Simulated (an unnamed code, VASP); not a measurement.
## Two plane-wave programs on Al

The input POSCAR:

```
Al
1.0
   -1.5912186900      1.5912186900      1.5912186900
    1.5912186900     -1.5912186900      1.5912186900
    1.5912186900      1.5912186900     -1.5912186900
Al
1
Direct
    0.0000000000      0.0000000000      0.0000000000
```

The input INCAR.step1:

```
SYSTEM = Al
PREC = Accurate
ENCUT = 600
EDIFF = 1E-5
ISMEAR = -1
SIGMA = 0.05
LREAL = .False.
LASPH = .True.
NELM = 80
ALGO = Normal
LWAVE = .True.
LCHARG = .False.
GGA = PE
NBANDS = 8
```

File INCAR.step2:

```
SYSTEM = Al
PREC = Accurate
ENCUT = 600
EDIFF = 1E-6
ISMEAR = -1
SIGMA = 0.05
LREAL = .False.
LASPH = .True.
NELM = 80
ALGO = Normal
ISIF = 3
LWAVE = .False.
LCHARG = .False.
GGA = PE
LHFCALC = .True.
AEXX = 1.0
ALDAC = 0.0
AGGAC = 0.0
PRECFOCK = Normal
IBRION = 2
NSW = 60
EDIFFG = -0.01
ISTART = 1
```

The input KPOINTS:

```
Automatic mesh
0
Gamma
  6 6 6
  0 0 0
```

Contents of input.yaml:

```yaml
crystal:
  lattice:
    - [-1.59121869, 1.59121869, 1.59121869]
    - [1.59121869, -1.59121869, 1.59121869]
    - [1.59121869, 1.59121869, -1.59121869]
  atoms:
    - { symbol: Al, position: [0.0, 0.0, 0.0] }
hamiltonian:
  xc: hf
  pseudopotentials: { kind: paw }
kpoints:
  mp_grid: { grid: [6, 6, 6] }
scf:
  occupations: { method: fermi_dirac, width: 0.05 }
output:
  forces: true
  stress: true
  eigenvalues: true
relax:
  f_tol: 0.01
  max_steps: 40
  cell: { stress_tol: 0.05 }
```

Alike in both runs: task relaxation of cell and atoms; functional HF; k mesh 6 × 6 × 6; occupations fermi-dirac, width 0.05 eV; no spin polarisation.

|  | VASP | unnamed code |
| --- | --- | --- |
| version | VASP 6.6.1 | unnamed code |
| potentials or method | VASP PAW PBE potentials, release 64 (Al) | unnamed-code PAW |
| plane-wave cutoff (eV) | 600 | 420 |
| valence electrons in the cell | 3 | 3 |

The unnamed code gave:

| Item | Value |
| --- | --- |
| gap on the k mesh at the Fermi level, each at its own relaxed structure (eV) | none |
| relaxed volume (Å³/atom) | 18.22 |
| relaxed cell length with the largest relative difference (Å) | 2.871 |

What did VASP give for the same quantities?

gap on the k mesh at the Fermi level, each at its own relaxed structure (eV): none; relaxed volume (Å³/atom): 22.23; relaxed cell length with the largest relative difference (Å): 3.068.

VASP's potentials were made for PBE, not for HF. A gap of «none» marks a metal or a gap that the smearing closes. One of these differences is far larger than is usual between the two programs; its cause wasn't traced.

The k mesh is coarse, so the values compare programs but aren't converged. Noted on VASP's run: the volume moved by over 15 %. Noted on the unnamed code's run: the plane-wave basis is chosen anew once the cell has moved, so the energies of steps on either side of that aren't comparable.

Run times:

- unnamed code: 70 s of wall time on 1 NVIDIA H100 GPU, with 2 threads of an AMD EPYC 7R13 (Zen 3).

Each run was timed once on a shared host, so it is rough. The unnamed code's time covers its whole relaxation, of 5 steps. The unnamed code was a development build. These times show the scale of the cost.
